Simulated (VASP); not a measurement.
Set up this calculation in VASP 6.6.1, as the native input.

```yaml
Task: relaxation of cell and atoms
Functional: PBE
Potentials_or_basis: VASP PAW PBE potentials, release 64 (Te)
Cutoff: 600 eV
k_mesh: 12 × 12 × 6
Occupations: gaussian, width 0.1 eV
Spin: no spin polarisation
Dipole_correction: no
Further_INCAR_settings: ALGO = Normal; EDIFF = 1e-06; IBRION = 2; EDIFFG = -0.01; NSW = 100; ISIF = 3
```

The structure of Te lies in POSCAR:

```
Te
1.0
    5.4051458000      0.0000000000      0.0000000000
   -2.7025729000      4.6809935700      0.0000000000
    0.0000000000      0.0000000000      6.7042411000
Te
5
Direct
    0.6666666700      0.3333333300      0.7422698000
    0.6666666700      0.3333333300      0.2577302000
    0.0000000000      0.0000000000      0.0000000000
    0.0000000000      0.0000000000      0.5000000000
    0.3333333300      0.6666666700      0.0000000000
```

One way to write it, as run:

INCAR

```
SYSTEM = Te
PREC     = Accurate       ! precision mode
ENCUT    = 600            ! plane-wave cutoff, eV
EDIFF    = 1E-6           ! SCF threshold, eV
ISMEAR   = 0              ! smearing method
SIGMA    = 0.1            ! smearing width, eV
LREAL    = .FALSE.        ! projectors in reciprocal space
LASPH    = .TRUE.         ! aspherical terms in the spheres
NELM     = 80             ! most SCF steps
ALGO     = Normal         ! electronic algorithm
ISIF     = 3              ! what is computed and relaxed
LWAVE    = .FALSE.        ! write WAVECAR
LCHARG   = .FALSE.        ! write CHGCAR
GGA      = PE             ! functional
IBRION   = 2              ! ionic algorithm
NSW      = 100            ! ionic steps
EDIFFG   = -0.01          ! ionic threshold
```

KPOINTS

```
Automatic mesh
0
G
  12 12 6
  0 0 0
```

Potentials or basis: VASP PAW PBE potentials, release 64 (Te).

The run is started by

```bash
$ cat potpaw_PBE.64/Te/POTCAR > POTCAR
$ mpirun -np 1 vasp_std > vasp.out
```

Results of the run:

```yaml
Relaxed_volume: 31.97 Å³/atom
Relaxed_cell: a = 5.366 Å, b = 5.366 Å, c = 6.409 Å, α = 90.00°, β = 90.00°, γ = 120.00°
Space_group_after_relaxing_to_0.1_Å: P-6m2 (No. 187)
Energy_gained_by_relaxing: 21.0 meV/atom
Ionic_steps: 10
Pressure_after_relaxing: 0.0 GPa
Largest_force_after_relaxing: 0.006 eV/Å
Band_gap_on_the_k_mesh: zero (bands 15 and 16 overlap by 1.62 eV)
```

Caveat: spin-orbit coupling is left out, which moves the levels of the heavy elements.

It took 15 min on 1 thread of AMD EPYC 9R45 (Zen 5) (shared host), peak memory 0.48 GiB.
